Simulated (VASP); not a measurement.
# WS2 (P6_3/mmc) in VASP: notebook, part 2 of 2

VASP 6.6.1. Earlier steps stand in the parts before.

## (4) Single point, PBEsol+D3(BJ) (15.00 Å³/atom)

This run uses another cell than the first one, of 15.00 Å³/atom.

File INCAR:

```
SYSTEM = WS2
PREC = Accurate ; ENCUT = 520
EDIFF = 1E-6 ; ISMEAR = 0
SIGMA = 0.02 ; LREAL = .False.
LASPH = .True. ; NELM = 80
ALGO = Normal ; ISIF = 2
LWAVE = .False. ; LCHARG = .False.
GGA = PS ; IVDW = 12
NBANDS = 35
```

File KPOINTS:

```
Automatic mesh
0
Gamma
  12 12 4
  0 0 0
```

File POSCAR:

```
WS2
1.0
    3.0480560428      0.0000000000      0.0000000000
   -1.5240280214      2.6396939652      0.0000000000
    0.0000000000      0.0000000000     11.1862952896
W S
2 4
Direct
    0.3333333333      0.6666666667      0.2500000000
    0.6666666667      0.3333333333      0.7500000000
    0.3333333333      0.6666666667      0.6087815343
    0.6666666667      0.3333333333      0.1087815343
    0.3333333333      0.6666666667      0.8912184657
    0.6666666667      0.3333333333      0.3912184657
```

Potentials or basis: VASP PAW PBE potentials, release 64 (W_sv, S).

Command:

```bash
> cat potpaw_PBE.64/W_sv/POTCAR potpaw_PBE.64/S/POTCAR > POTCAR
> mpirun -np 1 vasp_std > vasp.out
```

OUTCAR:

```text
SYSTEM = WS2
   PREC = Accurate
   ENCUT = 520
   EDIFF = 1E-6
   ISMEAR = 0
   LREAL = .False.
   LASPH = .True.
   NELM = 80
   ISIF = 2
   GGA = PS
   IVDW = 12
 IVDW          = 12

 ion  position               nearest neighbor table
   1  0.333  0.667  0.250-   4 2.36   6 2.36   4 2.36   6 2.36   4 2.36   6 2.36
   2  0.667  0.333  0.750-   3 2.36   5 2.36   3 2.36   5 2.36   3 2.36   5 2.36
   3  0.333  0.667  0.609-   2 2.36   2 2.36   2 2.36
   4  0.667  0.333  0.109-   1 2.36   1 2.36   1 2.36
   5  0.333  0.667  0.891-   2 2.36   2 2.36   2 2.36
   6  0.667  0.333  0.391-   1 2.36   1 2.36   1 2.36

  LATTYP: Found a hexagonal cell.
 ALAT       =     3.0480560428
 C/A-ratio  =     3.6699769074

  Lattice vectors:

 A1 = (   3.0480560428,   0.0000000000,   0.0000000000)
 A2 = (  -1.5240280214,   2.6396939652,   0.0000000000)
 A3 = (   0.0000000000,   0.0000000000,  11.1862952896)

Analysis of symmetry for initial positions (statically):
=====================================================================
 Subroutine PRICEL returns:
 Original cell was already a primitive cell.

 Routine SETGRP: Setting up the symmetry group for a
 hexagonal supercell.

 Subroutine GETGRP returns: Found 24 space group operations
 (whereof 12 operations were pure point group operations)
 out of a pool of 24 trial point group operations.

The static configuration has the point symmetry D_3d.
 The point group associated with its full space group is D_6h.

Analysis of symmetry for dynamics (positions and initial velocities):
=====================================================================
 Subroutine PRICEL returns:
 Original cell was already a primitive cell.

 Routine SETGRP: Setting up the symmetry group for a
 hexagonal supercell.

 Subroutine GETGRP returns: Found 24 space group operations
 (whereof 12 operations were pure point group operations)
 out of a pool of 24 trial point group operations.

The dynamic configuration has the point symmetry D_3d.
 The point group associated with its full space group is D_6h.
[... 130 lines left out ...]
  Thomas-Fermi vector in A             =   2.489897
   LORBIT       =      0    0 simple, 1 ext, 2 COOP (PROOUT), +10 PAW based schemes
   GGA     = PS    functional components
   LHFCALC =     F    Hartree Fock is set to
   AEXX    =    0.0000 exact exchange contribution
   IVDW    =    12    specifies the selected vdW correction
   LEPSILON=     F    determine dielectric tensor
   LRPA    =     F    only Hartree local field effects (RPA)
 non-spin polarized calculation
 Gauss-broadening in eV      SIGMA  =   0.02
  energy-cutoff  :      520.00
  volume of cell :       90.00
 maximum number of plane-waves:      2441
 NGX is ok and might be reduce to    24
   NGX = 11   NGY = 11   NGZ = 41

 number of electron      51.9999998 magnetization

 Free energy of the ion-electron system (eV)
  ---------------------------------------------------
  ext. energy  EPLUGINS =         0.00000000
  ---------------------------------------------------
  free energy    TOTEN  =       -49.93796231 eV

  energy without entropy =      -49.93796231  energy(sigma->0) =      -49.93796231

 E-fermi :  10.0956     XC(G=0): -12.1560

 val. band max:       10.0113026029   @ k =   0.0000   0.0000   0.0000
 cond. band min:      10.2787370916   @ k =   0.1667   0.1667   0.0000
 fundamental gap:      0.2674344887
 Fermi energy:        10.0955603225

 k-point     1 :       0.0000    0.0000    0.0000
  band No.  band energies     occupation
      1     -64.7441      2.00000
      2     -64.7441      2.00000
      3     -29.1194      2.00000
      4     -29.1190      2.00000
      5     -28.8061      2.00000
      6     -28.8061      2.00000
[... 901 lines left out ...]
     34      14.1880      0.00000
     35      15.3388      0.00000

 [... further k-points ...]

------------------------ aborting loop because EDIFF is reached ----------------------------------------

 Edisp (eV)   -2.75724

 E8    (eV) :    -1.7911

  FORCE on cell =-STRESS in cart. coord.  units (eV):
  Direction    XX          YY          ZZ          XY          YZ          ZX
  --------------------------------------------------------------------------------------
  -------------------------------------------------------------------------------------
  Total       5.68177     5.68177     5.76688     0.00000     0.00000    -0.00000
  in kB     101.14193   101.14193   102.65704     0.00000     0.00000    -0.00000
  external pressure =      101.65 kB  Pullay stress =        0.00 kB

 VOLUME and BASIS-vectors are now :
 -----------------------------------------------------------------------------
  energy-cutoff  :      520.00
  volume of cell :       90.00
      direct lattice vectors                 reciprocal lattice vectors
     3.048056043  0.000000000  0.000000000     0.328077957  0.189415897  0.000000000
    -1.524028021  2.639693965  0.000000000     0.000000000  0.378831794  0.000000000
     0.000000000  0.000000000 11.186295290     0.000000000  0.000000000  0.089395101

 POSITION                                       TOTAL-FORCE (eV/Angst)
 -----------------------------------------------------------------------------------
     -0.00000      1.75980      2.79657         0.000000     -0.000000      0.000000
      1.52403      0.87990      8.38972        -0.000000      0.000000      0.000000
     -0.00000      1.75980      6.81001        -0.000000      0.000000     -0.024242
      1.52403      0.87990      1.21686         0.000000      0.000000     -0.024242
     -0.00000      1.75980      9.96943         0.000000     -0.000000      0.024242
      1.52403      0.87990      4.37629        -0.000000     -0.000000      0.024242
 -----------------------------------------------------------------------------------
    total drift:                               -0.000000      0.000000     -0.000000

  FREE ENERGIE OF THE ION-ELECTRON SYSTEM (eV)
  ---------------------------------------------------
  free  energy   TOTEN  =       -52.6952018860 eV

  energy  without entropy=      -52.6952018860  energy(sigma->0) =      -52.69520189
```

OSZICAR:

```text
N       E                     dE             d eps       ncg     rms          rms(c)
DAV:   1     0.522362705233E+03    0.52236E+03   -0.28491E+04  4246   0.153E+03
DAV:   2    -0.172803205090E+02   -0.53964E+03   -0.51968E+03  4513   0.429E+02
DAV:   3    -0.513928182299E+02   -0.34112E+02   -0.33447E+02  4923   0.102E+02
DAV:   4    -0.521980869612E+02   -0.80527E+00   -0.80029E+00  4774   0.159E+01
DAV:   5    -0.522117597814E+02   -0.13673E-01   -0.13664E-01  4802   0.220E+00    0.449E+01
DAV:   6    -0.502878897626E+02    0.19239E+01   -0.56228E+00  4586   0.164E+01    0.194E+01
DAV:   7    -0.500816547596E+02    0.20624E+00   -0.23946E+00  4309   0.755E+00    0.651E+00
DAV:   8    -0.499416029346E+02    0.14005E+00   -0.45793E-01  4438   0.448E+00    0.271E+00
DAV:   9    -0.499423822946E+02   -0.77936E-03   -0.52446E-02  4732   0.113E+00    0.148E+00
DAV:  10    -0.499384268927E+02    0.39554E-02   -0.30666E-02  4757   0.114E+00    0.568E-01
DAV:  11    -0.499379571304E+02    0.46976E-03   -0.31679E-03  4424   0.361E-01    0.863E-02
DAV:  12    -0.499379581657E+02   -0.10353E-05   -0.10738E-04  4572   0.682E-02    0.894E-02
DAV:  13    -0.499379714311E+02   -0.13265E-04   -0.23826E-05  4651   0.319E-02    0.631E-02
DAV:  14    -0.499379624433E+02    0.89878E-05   -0.22110E-05  4626   0.306E-02    0.194E-02
DAV:  15    -0.499379623053E+02    0.13798E-06   -0.27344E-06  3569   0.923E-03
   1 F= -.52695202E+02 E0= -.52695202E+02  d E =-.383704E-12
```

stdout:

```text
POSCAR found type information on POSCAR W S
 POSCAR found :  2 types and       6 ions
 scaLAPACK will be used
 -----------------------------------------------------------------------------
|                                                                             |
|                                                                             |
|     You enforced a specific xc type in the INCAR file but a different       |
|     I HOPE YOU KNOW WHAT YOU ARE DOING!                                     |
|                                                                             |
 -----------------------------------------------------------------------------

 LDA part: xc-table for (Slater+PW92), standard interpolation
 POSCAR, INCAR and KPOINTS ok, starting setup
 FFT: planning ... GRIDC
 FFT: planning ... GRID_SOFT
 FFT: planning ... GRID
 WAVECAR not read
 entering main loop
```

Wall time 1.9 min (1 thread of Intel Xeon Platinum 8488C (Sapphire Rapids), shared host); peak memory 0.3 GiB.

Results:

| Property | Result |
| --- | --- |
| Free energy | -52.6952 eV |
| Pressure | 10.2 GPa |
| Largest force | 0.024 eV/Å |
| Band gap on the k mesh | 0.27 eV (least direct gap 1.55 eV) |
| Dispersion energy per atom | -0.460 eV |

Forces on the atoms (eV/Å):
```
W    0.000  0.000  0.000
W    0.000  0.000  0.000
S    0.000  0.000 -0.024
S    0.000  0.000 -0.024
S    0.000  0.000  0.024
S    0.000  0.000  0.024
```

Caveat: the cell stands under pressure; the PAW data sets were made with another functional, which shifts forces and pressure a little; spin-orbit coupling is left out, which moves the levels of the heavy elements. A k mesh can miss the band edges.

## (5) Single point, PBEsol+D3(BJ) (15.50 Å³/atom)

This run uses another cell than the first one, of 15.50 Å³/atom.

File INCAR:

```
SYSTEM = WS2
PREC = Accurate
ENCUT = 520
EDIFF = 1E-6
ISMEAR = 0
SIGMA = 0.02
LREAL = .False.
LASPH = .True.
NELM = 80
ALGO = Normal
ISIF = 2
LWAVE = .False.
LCHARG = .True.
GGA = PS
IVDW = 12
LELF = .True.
LVHAR = .True.
NBANDS = 35
```

KPOINTS is that of step 4.

File POSCAR:

```
WS2
1.0
    3.0736594069      0.0000000000      0.0000000000
   -1.5368297035      2.6618671290      0.0000000000
    0.0000000000      0.0000000000     11.3633701429
W S
2 4
Direct
    0.3333333333      0.6666666667      0.2500000000
    0.6666666667      0.3333333333      0.7500000000
    0.3333333333      0.6666666667      0.6112196577
    0.6666666667      0.3333333333      0.1112196577
    0.3333333333      0.6666666667      0.8887803423
    0.6666666667      0.3333333333      0.3887803423
```

Command:

```bash
> cat potpaw_PBE.64/W_sv/POTCAR potpaw_PBE.64/S/POTCAR > POTCAR
> mpirun -np 1 vasp_std > vasp.out
```

Run time: 2 min. Hardware: 1 thread of Intel Xeon Platinum 8488C (Sapphire Rapids), shared host; peak memory 0.31 GiB.

The run converged. Its results:

```yaml
Free_energy: -52.8427 eV
Pressure: 6.0 GPa
Largest_force: 0.020 eV/Å
Band_gap_on_the_k_mesh: 0.41 eV (least direct gap 1.77 eV)
Dispersion_energy_per_atom: -0.444 eV
```

Forces in eV/Å, atoms in the order of the input:
```
W    0.000  0.000  0.000
W    0.000  0.000  0.000
S    0.000  0.000 -0.020
S    0.000  0.000 -0.020
S    0.000  0.000  0.020
S    0.000  0.000  0.020
```

Stress tensor (GPa, compression positive):
```
5.93 0.00 0.00
0.00 5.93 0.00
0.00 0.00 6.02
```

Levels at points of the mesh, in eV from the valence-band top:
```tsv
k point	band 23	band 24	band 25	band 26	band 27	band 28	band 29	band 30
(0.00, 0.00, 0.00)	-2.32	-1.91	-1.03	0.00	2.03	2.03	2.17	2.17
(0.50, 0.00, 0.00)	-2.36	-2.28	-1.87	-1.76	2.28	2.36	2.46	2.87
(0.00, 0.00, 0.50)	-2.40	-2.40	-0.28	-0.28	2.10	2.10	2.10	2.10
(0.50, 0.00, 0.50)	-2.06	-2.06	-2.02	-2.02	2.39	2.39	2.72	2.72
```

Caveat: the cell stands under pressure; the PAW data sets were made with another functional, which shifts forces and pressure a little; spin-orbit coupling is left out, which moves the levels of the heavy elements.

## (6) Summary

| task | cell | cutoff (eV) | gap on the mesh (eV) | pressure (GPa) | largest force (eV/Å) |
| --- | --- | --- | --- | --- | --- |
| relaxation of shape and atoms at fixed volume | relaxed from a = 3.083, b = 3.083, c = 11.653 Å, angles 90.0, 90.0, 120.0°, 6 atoms, atomic positions A | 600 | 0.55 | 2.6 | - |
| single point | a = 3.019, b = 3.019, c = 11.026 Å, angles 90.0, 90.0, 120.0°, 6 atoms, atomic positions B | 520 | 0.11 | 15.3 | 0.01 |
| single point | a = 3.048, b = 3.048, c = 11.186 Å, angles 90.0, 90.0, 120.0°, 6 atoms, atomic positions C | 520 | 0.27 | 10.2 | 0.02 |
| single point | a = 3.074, b = 3.074, c = 11.363 Å, angles 90.0, 90.0, 120.0°, 6 atoms, atomic positions D | 520 | 0.41 | 6.0 | 0.02 |

Alike in all rows: level PBEsol+D3(BJ); potentials or basis VASP PAW PBE potentials, release 64 (W_sv, S); no spin polarisation; k mesh 12 × 12 × 4; smearing gaussian 0.02 eV.

Caveats: the PAW data sets were made with another functional, which shifts forces and pressure a little; spin-orbit coupling is left out, which moves the levels of the heavy elements; the cell stands under pressure (at least some runs).

Total energies depend on the potentials used, so only differences within one code and one set of settings carry meaning.
